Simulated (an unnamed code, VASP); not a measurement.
**MgCd2Se3 in VASP and in the unnamed code**

```
Mg Cd Se
1.0
     4.13385    0.00000    0.00000
    -2.06693    3.58002    0.00000
     0.00000    0.00000   20.23947
Mg Cd Se
2 4 6
Cartesian
  2.0669 1.1933 6.7465
  0.0000 2.3867 16.8662
  2.0669 1.1933 0.0000
  2.0669 1.1933 13.4930
  0.0000 2.3867 3.3732
  0.0000 2.3867 10.1197
  2.0669 1.1933 2.5299
  2.0669 1.1933 9.2764
  2.0669 1.1933 16.0229
  0.0000 2.3867 5.9032
  0.0000 2.3867 12.6497
  0.0000 2.3867 19.3962
```

Alike in both runs: task relaxation of cell and atoms; functional PBE; k mesh 6 × 6 × 1; occupations gaussian, width 0.1 eV; no spin polarisation.

|  | VASP | unnamed code |
| --- | --- | --- |
| version | VASP 6.6.1 | unnamed code |
| potentials or method | VASP PAW PBE potentials, release 64 (Mg, Cd, Se), cutoff 600 eV | scalar-relativistic, plane waves, PAW |
| valence electrons in the cell | 88 | 196 |

```tsv
	VASP	unnamed code	unnamed code less VASP
gap on the k mesh at the Fermi level, each at its own relaxed structure (eV)	1.00	1.01	+0.009
relaxed volume (Å³/atom)	28.87	28.86	-0.007
relaxed cell length with the largest relative difference (Å)	21.218	21.177	-0.0408
```

VASP's potentials hold 88 valence electrons a cell and the unnamed code's 196, so a difference there can come from the potentials and not from the codes.

Noted on VASP's run: the volume moved by over 15 %.

Run times:

- unnamed code: 194 s of wall time on 1 thread of an Intel Xeon at 2.5 GHz (Skylake/Cascade Lake), started by `dft run input.yaml --threads 1 --pin off --max-ram 2560MiB --backend cpu --events-out ev --progress --plain --runs-dir out`.

Each time is that of a single run on a host shared with other jobs, which can slow it. The unnamed code's time covers its whole relaxation, of 4 steps. The unnamed code was a development build. These times show the scale of the cost.
